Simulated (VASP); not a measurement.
# Cu (Fm-3m) in VASP: notebook

Cu is run at these levels: r2SCAN; tasks: single point.

Everything below comes from runs of VASP 6.6.1. Logs are shortened: lines on timing, memory, paths and dates and some standing lists are left out, and cuts for length are marked.

## Step 1: The cell of the first run

It takes space group Fm-3m (No. 225, cubic). Conventional cell: a = 3.615 Å, b = 3.615 Å, c = 3.615 Å, α = 90.00°, β = 90.00°, γ = 90.00°. Cu (site symmetry m-3m) has 12 Cu at 2.56 Å within 3.4 Å.

## Step 2: Single point, r2SCAN

POSCAR reads:

```
Cu
1.0
    0.0000000000      1.8075000000      1.8075000000
    1.8075000000      0.0000000000      1.8075000000
    1.8075000000      1.8075000000      0.0000000000
Cu
1
Direct
    0.0000000000      0.0000000000      0.0000000000
```

INCAR.step1 reads:

```
PREC = Accurate ; ENCUT = 660
ISMEAR = -1 ; SIGMA = 0.05
LREAL = F ; LASPH = T
NELM = 120 ; NBANDS = 12
GGA = PE ; ALGO = Normal
EDIFF = 1E-5 ; LWAVE = T
LCHARG = F ; GGA_COMPAT = F
```

INCAR.step2 reads:

```
PREC = Accurate ; ENCUT = 660
EDIFF = 1E-6 ; ISMEAR = -1
SIGMA = 0.05 ; LREAL = F
LASPH = T ; NELM = 120
ALGO = Normal ; ISIF = 2
LWAVE = F ; LCHARG = F
METAGGA = R2SCAN ; LMIXTAU = T
NBANDS = 12 ; ISTART = 1
GGA_COMPAT = F
```

KPOINTS reads:

```
regular mesh
0
Gamma
  8 8 8
```

Potentials or basis: VASP PAW PBE potentials, release 64 (Cu).

Started as:

```
> cat potpaw_PBE.64/Cu/POTCAR > POTCAR
> cp INCAR.step1 INCAR
> mpirun -np 1 vasp_std > vasp.out
> cp INCAR.step2 INCAR
> mpirun -np 1 vasp_std > vasp.out
```

OUTCAR:

```text
PREC = Accurate
   ENCUT = 660
   EDIFF = 1E-6
   ISMEAR = -1
   LREAL = F
   LASPH = T
   NELM = 120
   ISIF = 2
   METAGGA = R2SCAN
   ISTART = 1

 ion  position               nearest neighbor table
   1  0.000  0.000  0.000-

  LATTYP: Found a face centered cubic cell.
 ALAT       =     3.6150000000

  Lattice vectors:

 A1 = (   0.0000000000,   1.8075000000,   1.8075000000)
 A2 = (   1.8075000000,   0.0000000000,   1.8075000000)
 A3 = (   1.8075000000,   1.8075000000,   0.0000000000)

Analysis of symmetry for initial positions (statically):
=====================================================================
 Subroutine PRICEL returns:
 Original cell was already a primitive cell.

 Routine SETGRP: Setting up the symmetry group for a
 face centered cubic supercell.

 Subroutine GETGRP returns: Found 48 space group operations
 (whereof 48 operations were pure point group operations)
 out of a pool of 48 trial point group operations.

The static configuration has the point symmetry O_h .

Analysis of symmetry for dynamics (positions and initial velocities):
=====================================================================
 Subroutine PRICEL returns:
 Original cell was already a primitive cell.

 Routine SETGRP: Setting up the symmetry group for a
 face centered cubic supercell.

 Subroutine GETGRP returns: Found 48 space group operations
 (whereof 48 operations were pure point group operations)
 out of a pool of 48 trial point group operations.

The dynamic configuration has the point symmetry O_h .

 Subroutine INISYM returns: Found 48 space group operations
 (whereof 48 operations are pure point group operations),
 and found     1 'primitive' translations

----------------------------------------------------------------------------------------

                                     Primitive cell

  volume of cell :      11.8104

  direct lattice vectors                    reciprocal lattice vectors
     0.000000000  1.807500000  1.807500000    -0.276625173  0.276625173  0.276625173
     1.807500000  0.000000000  1.807500000     0.276625173 -0.276625173  0.276625173
     1.807500000  1.807500000  0.000000000     0.276625173  0.276625173 -0.276625173

  length of vectors
     2.556191014  2.556191014  2.556191014     0.479128854  0.479128854  0.479128854

  position of ions in fractional coordinates (direct lattice)
     0.000000000  0.000000000  0.000000000

[... 75 lines left out ...]
   EDIFF  = 0.1E-05   stopping-criterion for ELM
   LREAL  =      F    real-space projection
   EDIFFG = 0.1E-04   stopping-criterion for IOM
   NSW    =      0    number of steps for IOM
   IBRION =     -1    ionic relax: 0-MD 1-quasi-New 2-CG
   NFREE  =      0    steps in history (QN), initial steepest desc. (CG)
   ISIF   =      2    stress and relaxation
   ISYM   =      2    0-nonsym 1-usesym 2-fastsym
   POTIM  = 0.5000    time-step for ionic-motion
   TEBEG  =    0.0;   TEEND  =   0.0 temperature during run
   PSTRESS=    0.0 pullay stress
   NELECT =      11.0000    total number of electrons
   NUPDOWN=      -1.0000    fix difference up-down
   EMIN   =  10.00;   EMAX   =-10.00  energy-range for DOS
   EFERMI =   0.00;   METHOD = LEGACY
   ISMEAR =    -1;   SIGMA  =   0.05  broadening in eV -4-tet -1-fermi 0-gaus
   EFERMI_NEDOS =   21; number of points for ismear=-14 and -15
   IALGO  =     38    algorithm
   IMIX   =      4    mixing-type and parameters
     AMIX     =   0.40;   BMIX     =  1.00
     AMIX_MAG =   1.60;   BMIX_MAG =  1.00
  volume/ion in A,a.u.               =      11.81        79.70
  Fermi-wavevector in a.u.,A,eV,Ry     =   1.598763  3.021224 34.777078  2.556043
  Thomas-Fermi vector in A             =   2.696162
   LORBIT       =      0    0 simple, 1 ext, 2 COOP (PROOUT), +10 PAW based schemes
   METAGGA = R2SCAN    functional components
   LHFCALC =     F    Hartree Fock is set to
   AEXX    =    0.0000 exact exchange contribution
   IVDW    =     0    specifies the selected vdW correction
   LEPSILON=     F    determine dielectric tensor
   LRPA    =     F    only Hartree local field effects (RPA)
 non-spin polarized calculation
  energy-cutoff  :      660.00
  volume of cell :       11.81
 maximum number of plane-waves:       469
 NGX is ok and might be reduce to    24

 number of electron      10.9999997 magnetization

 Free energy of the ion-electron system (eV)
  ---------------------------------------------------
  ext. energy  EPLUGINS =         0.00000000
  ---------------------------------------------------
  free energy    TOTEN  =       -10.79246068 eV

  energy without entropy =      -10.78779426  energy(sigma->0) =      -10.79012747

 E-fermi :   7.3265     XC(G=0): -13.7412

 val. band max:        7.2417380071   @ k =   0.5000   0.2500   0.1250
 cond. band min:       7.5211045441   @ k =   0.5000   0.1250   0.0000
 fundamental gap:      0.2793665370
 Fermi energy:         7.3265300522

 k-point     1 :       0.0000    0.0000    0.0000
  band No.  band energies     occupation
      1      -2.2672      2.00000
      2       4.2735      2.00000
      3       4.2735      2.00000
      4       4.2735      2.00000
      5       5.0897      2.00000
      6       5.0897      2.00000
      7      30.7821      0.00000
      8      33.8110      0.00000
      9      33.8110      0.00000
     10      33.8110      0.00000
     11      36.1996      0.00000
     12      36.1996      0.00000
[... 331 lines left out ...]
 k-point    24 :      -0.3750    0.2500    0.1250
  band No.  band energies     occupation
      1       2.9512      2.00000
      2       3.6403      2.00000
      3       4.1930      2.00000
      4       4.7113      2.00000
      5       5.6247      2.00000
      6       9.5738      0.00000
      7      11.9040      0.00000
      8      22.1377      0.00000
      9      22.6954      0.00000
     10      32.0088      0.00000
     11      35.7621      0.00000
     12      43.5676      0.00000

 [... further k-points ...]
[... 5 lines left out ...]
  --------------------------------------------------------------------------------------
  -------------------------------------------------------------------------------------
  Total       -0.2596046     -0.2596046     -0.2596046     -0.0000000      0.0000000      0.0000000
  in kB      -35.2174610    -35.2174610    -35.2174610     -0.0000000      0.0000000      0.0000000
  external PRESSURE =     -35.2174610 kB  Pullay stress =       0.0000000 kB

 VOLUME and BASIS-vectors are now :
 -----------------------------------------------------------------------------
  energy-cutoff  :      660.00
  volume of cell :       11.81
      direct lattice vectors                 reciprocal lattice vectors
     0.000000000  1.807500000  1.807500000    -0.276625173  0.276625173  0.276625173
     1.807500000  0.000000000  1.807500000     0.276625173 -0.276625173  0.276625173
     1.807500000  1.807500000  0.000000000     0.276625173  0.276625173 -0.276625173

 POSITION                                       TOTAL-FORCE (eV/Angst)
 -----------------------------------------------------------------------------------
      0.00000      0.00000      0.00000        -0.000000     -0.000000      0.000000
 -----------------------------------------------------------------------------------
    total drift:                               -0.000000      0.000000     -0.000000

  FREE ENERGIE OF THE ION-ELECTRON SYSTEM (eV)
  ---------------------------------------------------
  free  energy   TOTEN  =       -10.7924606827 eV

  energy  without entropy=      -10.7877942647  energy(sigma->0) =      -10.79012747
```

OUTCAR.step1:

```text
PREC = Accurate
   ENCUT = 660
   ISMEAR = -1
   LREAL = F
   LASPH = T
   NELM = 120
[... 574 lines left out ...]

 POSITION                                       TOTAL-FORCE (eV/Angst)
 -----------------------------------------------------------------------------------
      0.00000      0.00000      0.00000        -0.000000     -0.000000     -0.000000
 -----------------------------------------------------------------------------------
    total drift:                                0.000000      0.000000      0.000000

  FREE ENERGIE OF THE ION-ELECTRON SYSTEM (eV)
  ---------------------------------------------------
  free  energy   TOTEN  =        -3.6969866645 eV

  energy  without entropy=       -3.6922037292  energy(sigma->0) =       -3.69459520
```

Wall time 22 s (1 thread of Intel Xeon 8481C, shared host); peak memory 0.14 GiB.

Results:

```
Free energy            : -10.7925 eV
Pressure               : -3.5 GPa
Band gap on the k mesh : zero (an odd number of electrons rules out a gap without spin polarisation)
```

Caveat: the k points lie up to 0.38 Å⁻¹ apart, too coarse for converged energies and pressures of a metal; the PAW data sets were made with another functional, which shifts forces and pressure a little.

(Continued in part 2 of 2.)

The gap in the log of VASP goes by the Fermi energy; the results here count the filled bands.